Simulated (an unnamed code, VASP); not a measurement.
## Two plane-wave programs on Al6N

```
Al N
1.0
     5.71430    0.00000    0.00000
     0.00000    5.71430    0.00000
     0.00000    0.00000   22.17502
Al N
12 2
Cartesian
  1.4286 1.4286 4.0000
  1.4286 4.2857 4.0000
  4.2857 1.4286 4.0000
  4.2857 4.2857 4.0000
  0.0000 0.0000 6.0850
  0.0000 2.8572 6.0850
  2.8572 0.0000 6.0850
  2.8572 2.8572 6.0850
  1.4286 1.4286 8.1750
  1.4286 4.2857 8.1750
  4.2857 1.4286 8.1750
  4.2857 4.2857 8.1750
  2.3072 2.8572 10.2550
  3.4072 2.8572 10.2550
```

Alike in both runs: task single point; functional PBE; k mesh 5 × 5 × 1; occupations gaussian, width 0.1 eV; no spin polarisation.

```csv
,VASP,unnamed code
version,VASP 6.6.1,unnamed code
potentials or method,"VASP PAW PBE potentials, release 64 (Al, N)","scalar-relativistic, plane waves, PAW"
plane-wave cutoff (eV),520,420
valence electrons in the cell,46,46
```

```csv
,VASP,unnamed code,unnamed code less VASP
gap on the k mesh at the Fermi level (eV),none,none,-
rms of the force components (eV/Å),1.207,0.827,-0.3802
```

Atom by atom the forces differ by 0.395 eV/Å (rms over components). A gap of «none» marks a metal or a gap that the smearing closes.

Noted on VASP's run: the standard files for N, O and F lose accuracy on very short bonds.

Cost of the runs:

|  | VASP | unnamed code |
| --- | --- | --- |
| wall time | not given | 4.7 s |
| run on | 1 core | 4 threads |
| processor | Intel Xeon Platinum 8259CL (Skylake/Cascade Lake) | Intel Xeon Platinum 8175M (Skylake/Cascade Lake) |
| launch command | `mpirun -np 1 vasp_std > vasp.out` | `dft run input.yaml --threads 4 --pin off --max-ram 12288MiB --backend cpu --events-out ev --progress --plain --runs-dir out` |

Each run was timed once on a shared host, so it is rough. A time includes anything else that the run computed. The unnamed code was a development build.
